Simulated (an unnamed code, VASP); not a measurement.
One calculation of In2SiS, two programs

```
CELL_PARAMETERS angstrom
3.27634 0.00000 0.05684
0.00000 5.46127 0.00000
-0.09712 0.00000 5.59755
ATOMIC_POSITIONS crystal
In 0.50000 0.79207 0.50000
In 0.00000 0.30333 0.50000
Si 0.50000 0.90077 0.00000
S 0.00000 0.18305 0.00000
```

Alike in both runs: functional PBE; k mesh 12 × 6 × 6; occupations gaussian, width 0.1 eV; no spin polarisation.

The unnamed code relaxed the structure, and its values are those at the end. VASP's run is a single point on that final structure, the one shown.

|  | VASP | unnamed code |
| --- | --- | --- |
| version | VASP 6.6.1 | unnamed code |
| potentials or method | VASP PAW PBE potentials, release 64 (In_d, Si, S), cutoff 500 eV | scalar-relativistic, plane waves, PAW |
| valence electrons in the cell | 36 | 36 |

|  | VASP | unnamed code | unnamed code less VASP |
| --- | --- | --- | --- |
| gap on the k mesh at the Fermi level (eV) | none | none | - |
| pressure (GPa) | -0.1 | 0.0 | +0.07 |
| rms of the force components (eV/Å) | 0.015 | 0.001 | -0.0143 |

A gap of «none» marks a metal or a gap that the smearing closes.

Time and hardware:

- unnamed code: 124 s of wall time on 1 thread of an Intel Xeon Platinum 8488C (Sapphire Rapids), started by `dft run input.yaml --threads 1 --pin off --max-ram 2560MiB --backend cpu --events-out ev --progress --plain --runs-dir out`.

Each run was timed once on a shared host, so it is rough. The unnamed code's time covers its whole relaxation, of 6 steps. The unnamed code was a development build.
